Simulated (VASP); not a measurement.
Crystal: Si4Mo.

```xyz
5
Lattice="4.2567 0.0000 0.0000 0.0000 4.2567 0.0000 0.0000 0.0000 4.2567" Properties=species:S:1:pos:R:3 pbc="T T T"
Si    2.1283    0.0000    0.0000
Si    0.0000    2.1283    0.0000
Si    0.0000    0.0000    2.1283
Si    2.1283    2.1283    2.1283
Mo    0.0000    0.0000    0.0000
```

The cell was generated, and may not be a known phase.

```yaml
Program: VASP 6.6.1
Task: relaxation of cell and atoms
Functional: PBE
Potentials_or_basis: VASP PAW PBE potentials, release 64 (Si, Mo_sv)
Cutoff: 500 eV
k_mesh: 4 × 4 × 4
Occupations: gaussian, width 0.2 eV
Spin: no spin polarisation
```

At the start: pressure 44.0 GPa; volume 15.43 Å³/atom.

**Question.** Where does the relaxation end?

**Answer.** Over 3 steps the energy falls by 645.2 meV/atom and the volume is 21.41 Å³/atom (+38.8 %); space group Pm-3m (No. 221, to 0.1 Å) before and after.

The path:
| step | energy change (eV) | largest force (eV/Å) | pressure (GPa) | volume (Å³) |
| --- | --- | --- | --- | --- |
| 1 | 0.0000 | 0.0000 | 44.03 | 77.13 |
| 2 | -1.9486 | 0.0000 | -11.85 | 134.78 |
| 3 | -3.2258 | 0.0000 | -0.26 | 107.06 |

Final structure:
```yaml
crystal:
  lattice:
    - [4.74832, 0.00000, 0.00000]
    - [0.00000, 4.74832, 0.00000]
    - [0.00000, 0.00000, 4.74832]
  atoms:
    - { symbol: Si, position: [0.50000, 0.00000, 0.00000] }
    - { symbol: Si, position: [0.00000, 0.50000, 0.00000] }
    - { symbol: Si, position: [0.00000, 0.00000, 0.50000] }
    - { symbol: Si, position: [0.50000, 0.50000, 0.50000] }
    - { symbol: Mo, position: [0.00000, 0.00000, 0.00000] }
```

Caveat: the k points lie up to 0.33 Å⁻¹ apart in the final cell, too coarse for converged energies and pressures of a metal; the volume moved by over 15 % at a fixed basis, so the end points are rough.

The PBE cell relaxation behind this (5 atoms in its input) took 67 s of wall time on one MPI rank of Intel Xeon 8481C. The command was `mpirun -np 1 vasp_std > vasp.out`. The host was shared with other jobs, which can slow a run.
